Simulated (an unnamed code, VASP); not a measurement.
One calculation of AlAs, two programs

Contents of INCAR:

```
PREC = Accurate ; ENCUT = 500
EDIFF = 1E-6 ; ISMEAR = 0
SIGMA = 0.01 ; LREAL = False
LASPH = True ; NELM = 120
ALGO = Normal ; ISIF = 2
LWAVE = False ; LCHARG = False
GGA = PS ; NBANDS = 11
GGA_COMPAT = False
```

The input KPOINTS:

```
Automatic mesh
0
Gamma
  9 9 9
```

Contents of POSCAR:

```
AlAs
1.0
   -0.0230920270      2.8204720448      2.8204720448
    2.8204720448     -0.0230920270      2.8204720448
    2.8204720448      2.8204720448     -0.0230920270
Al As
1 1
Direct
   -0.0006548779     -0.0006548779     -0.0006548779
    0.2506548779      0.2506548779      0.2506548779
```

Input for the unnamed code:

```yaml
crystal:
  lattice:
    - [-0.023092027, 2.8204720448, 2.8204720448]
    - [2.8204720448, -0.023092027, 2.8204720448]
    - [2.8204720448, 2.8204720448, -0.023092027]
  atoms:
    - { symbol: Al, position: [-0.0006548779, -0.0006548779, -0.0006548779] }
    - { symbol: As, position: [0.2506548779, 0.2506548779, 0.2506548779] }
basis:
  ecutwfc: 420
kpoints:
  mp_grid: { grid: [9, 9, 9] }
  band_path:
    path:
      - [0.0, 0.0, 0.0]
      - [0.0, 0.0, 0.0]
      - [0.0, 0.0, 0.0]
      - [0.0, 0.0, 0.0]
      - [0.0, 0.0, 0.0]
      - [0.0, 0.0, 0.0]
      - [0.0, 0.0, 0.0]
      - [0.0, 0.0, 0.0]
      - [0.0, 0.0, 0.0]
      - [0.0, 0.0, 0.0]
      - [0.0, 0.0, 0.0]
      - [0.0, 0.0, 0.0]
      - [0.0, 0.0, 0.0]
      - [0.0, 0.0, 0.0]
      - [0.0, 0.0, 0.0]
      - [0.0, 0.0, 0.0]
      - [0.0, 0.0, 0.0]
      - [0.0, 0.0, 0.0]
      - [0.0, 0.0, 0.0]
      - [0.0, 0.0, 0.0]
      - [0.0, 0.0, 0.0]
      - [0.0, 0.0, 0.0]
      - [0.0, 0.0, 0.0]
      - [0.0, 0.0, 0.0]
      - [0.0, 0.0, 0.0]
      - [0.0, 0.0, 0.0]
      - [0.3, 0.3, 0.0]
      - [0.3166666667, 0.3166666667, 0.0]
      - [0.3333333333, 0.3333333333, 0.0]
      - [0.35, 0.35, 0.0]
      - [0.3666666667, 0.3666666667, 0.0]
      - [0.3833333333, 0.3833333333, 0.0]
      - [0.4, 0.4, 0.0]
      - [0.4166666667, 0.4166666667, 0.0]
      - [0.4333333333, 0.4333333333, 0.0]
      - [0.45, 0.45, 0.0]
      - [0.4666666667, 0.4666666667, 0.0]
      - [0.4833333333, 0.4833333333, 0.0]
      - [0.5, 0.5, 0.0]
      - [0.0, 0.3, 0.3]
      - [0.0, 0.3166666667, 0.3166666667]
      - [0.0, 0.3333333333, 0.3333333333]
      - [0.0, 0.35, 0.35]
      - [0.0, 0.3666666667, 0.3666666667]
      - [0.0, 0.3833333333, 0.3833333333]
      - [0.0, 0.4, 0.4]
      - [0.0, 0.4166666667, 0.4166666667]
      - [0.0, 0.4333333333, 0.4333333333]
      - [0.0, 0.45, 0.45]
      - [0.0, 0.4666666667, 0.4666666667]
      - [0.0, 0.4833333333, 0.4833333333]
      - [0.0, 0.5, 0.5]
      - [0.5, 0.5, 0.5]
      - [0.5, 0.5, 0.5]
      - [0.5, 0.5, 0.5]
      - [0.5, 0.5, 0.5]
      - [0.5, 0.5, 0.5]
      - [0.5, 0.5, 0.5]
      - [0.5, 0.5, 0.5]
      - [0.5, 0.5, 0.5]
      - [0.5, 0.5, 0.5]
      - [0.5, 0.5, 0.5]
      - [0.5, 0.5, 0.5]
      - [0.5, 0.5, 0.5]
      - [0.5, 0.5, 0.5]
      - [0.0, 0.0, 0.5]
      - [0.0, 0.0, 0.5]
      - [0.0, 0.0, 0.5]
      - [0.0, 0.0, 0.5]
      - [0.0, 0.0, 0.5]
      - [0.0, 0.0, 0.5]
      - [0.0, 0.0, 0.5]
      - [0.0, 0.0, 0.5]
      - [0.0, 0.0, 0.5]
      - [0.0, 0.0, 0.5]
      - [0.0, 0.0, 0.5]
      - [0.0, 0.0, 0.5]
      - [0.0, 0.0, 0.5]
    npoints: 1
hamiltonian:
  xc: pbesol
  pseudopotentials: { kind: paw }
scf:
  occupations: { method: fixed }
  n_extra_bands: 5
output:
  eigenvalues: true
```

Alike in both runs: task single point; functional PBEsol; k mesh 9 × 9 × 9; no spin polarisation.

```csv
,VASP,unnamed code
version,VASP 6.6.1,unnamed code
potentials or method,"VASP PAW PBE potentials, release 64 (Al, As), cutoff 500 eV","scalar-relativistic, plane waves, PAW"
occupations,"gaussian, width 0.01 eV",fixed
valence electrons in the cell,8,18
```

VASP gave:

```
gap on the k mesh at the Fermi level (eV) : 1.32
least direct gap on the mesh (eV)         : 1.89
```

**Question.** Estimate the unnamed code's values.

**Answer.** gap on the k mesh at the Fermi level (eV): 1.33; least direct gap on the mesh (eV): 1.87.

VASP's potentials were made for PBE, not for PBEsol. VASP's potentials hold 8 valence electrons a cell and the unnamed code's 18, so a difference there can come from the potentials and not from the codes.

Time and hardware:

- unnamed code: 2.5 s of wall time on 2 threads of an Intel Xeon at 2.3 GHz, started by `dft run input.yaml --threads 2 --pin off --max-ram 6144MiB --backend cpu --events-out ev --progress --plain --runs-dir out`.

Each run was timed once on a host shared with other jobs, which can slow it. A time includes anything else that the run computed. The unnamed code was a development build.
